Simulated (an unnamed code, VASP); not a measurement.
## GaSb in VASP and in the unnamed code

```
CELL_PARAMETERS angstrom
0.00000 3.11130 3.11130
3.11130 0.00000 3.11130
3.11130 3.11130 0.00000
ATOMIC_POSITIONS crystal
Ga 0.00000 0.00000 0.00000
Sb 0.25000 0.25000 0.25000
```

Alike in both runs: task single point; functional PBE; k mesh 8 × 8 × 8; occupations fermi-dirac, width 0.15 eV; no spin polarisation.

```csv
,VASP,unnamed code
version,VASP 6.6.1,unnamed code
potentials or method,"VASP PAW PBE potentials, release 64 (Ga_d, Sb)","scalar-relativistic, plane waves, PAW"
plane-wave cutoff (eV),520,420
valence electrons in the cell,18,28
```

The unnamed code gave:

* gap on the k mesh at the Fermi level (eV): none
* pressure (GPa): -0.1

Question: What did VASP give for the same quantities?

Answer: gap on the k mesh at the Fermi level (eV): none; pressure (GPa): 0.0.

A gap of «none» marks a metal or a gap that the smearing closes. VASP's potentials hold 18 valence electrons a cell and the unnamed code's 28, so a difference there can come from the potentials and not from the codes.

Neither program's run includes spin-orbit coupling.

Time and hardware:

- unnamed code: 1 s of wall time on 4 threads of a virtual AMD Turin (Zen 5), started by `dft run input.yaml --threads 4 --pin off --max-ram 12288MiB --backend cpu --events-out ev --progress --plain --runs-dir out`.

Each time is that of a single run on a shared host, so it is rough. A time includes anything else that the run computed. The unnamed code was a development build.
